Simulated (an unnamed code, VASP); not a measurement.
ZnS: VASP beside the unnamed code

Contents of POSCAR:

```
ZnS
1.0
    0.0000000000      2.7198945612      2.7198945612
    2.7198945612      0.0000000000      2.7198945612
    2.7198945612      2.7198945612      0.0000000000
Zn S
1 1
Direct
    0.7500000000      0.7500000000      0.7500000000
    0.0000000000      0.0000000000      0.0000000000
```

The input INCAR.step1:

```
SYSTEM = ZnS
PREC = Accurate
ENCUT = 520
EDIFF = 1E-5
ISMEAR = -1
SIGMA = 0.05
LREAL = .FALSE.
LASPH = .TRUE.
NELM = 80
ALGO = Normal
ISIF = 2
LWAVE = .TRUE.
NBANDS = 16
GGA = PE
```

INCAR.step2

```
SYSTEM = ZnS
PREC = Accurate
ENCUT = 520
EDIFF = 1E-6
ISMEAR = -1
SIGMA = 0.05
LREAL = .FALSE.
LASPH = .TRUE.
NELM = 80
ALGO = Normal
ISIF = 2
LWAVE = .FALSE.
LCHARG = .TRUE.
GGA = B3
LHFCALC = .TRUE.
AEXX = 0.2
AGGAX = 0.72
AGGAC = 0.81
ALDAC = 0.19
PRECFOCK = Normal
LELF = .TRUE.
LVHAR = .TRUE.
NBANDS = 16
ISTART = 1
```

The input KPOINTS:

```
Automatic mesh
0
G
  5 5 5
  0 0 0
```

Contents of input.yaml:

```yaml
crystal:
  lattice:
    - [0.0, 2.7198945612, 2.7198945612]
    - [2.7198945612, 0.0, 2.7198945612]
    - [2.7198945612, 2.7198945612, 0.0]
  atoms:
    - { symbol: Zn, position: [0.75, 0.75, 0.75] }
    - { symbol: S, position: [0.0, 0.0, 0.0] }
hamiltonian:
  xc: b3lyp
  pseudopotentials: { kind: paw }
kpoints:
  mp_grid: { grid: [5, 5, 5] }
scf:
  occupations: { method: fermi_dirac, width: 0.05 }
output:
  forces: true
  stress: true
  eigenvalues: true
```

Alike in both runs: task single point; functional B3LYP; k mesh 5 × 5 × 5; occupations fermi-dirac, width 0.05 eV; no spin polarisation.

```csv
,VASP,unnamed code
version,VASP 6.6.1,unnamed code
potentials or method,"VASP PAW PBE potentials, release 64 (Zn, S)",unnamed-code PAW
plane-wave cutoff (eV),520,420
valence electrons in the cell,18,18
```

VASP gave:

```
gap on the k mesh at the Fermi level (eV) : 3.56
least direct gap on the mesh (eV)         : 3.56
pressure (GPa)                            : 2.0
```

Q: Which values does the unnamed code return?

A: gap on the k mesh at the Fermi level (eV): 3.51; least direct gap on the mesh (eV): 3.51; pressure (GPa): 2.3.

VASP's potentials were made for PBE, not for B3LYP. The functional is the same, so the differences come from potentials, cutoffs and numerics.

Noted on the unnamed code's run: odd divisions of the mesh miss points on the zone boundary, where band edges often lie, so the gap on the mesh can be too wide.

Time and hardware:

|  | VASP | unnamed code |
| --- | --- | --- |
| wall time | not given | 7.4 s |
| run on | 1 core | 2 threads |
| processor | Intel Xeon 8259CL | Intel Xeon Platinum 8488C (Sapphire Rapids) |
| launch command | `mpirun -np 1 vasp_std > vasp.out` | `dft run input.yaml --threads 2 --pin off --max-ram 5632MiB --backend cpu --events-out ev --progress --plain --runs-dir out` |

Each run was timed once on a host shared with other jobs, which can slow it. A run may also have computed things that aren't shown. The unnamed code was a development build.
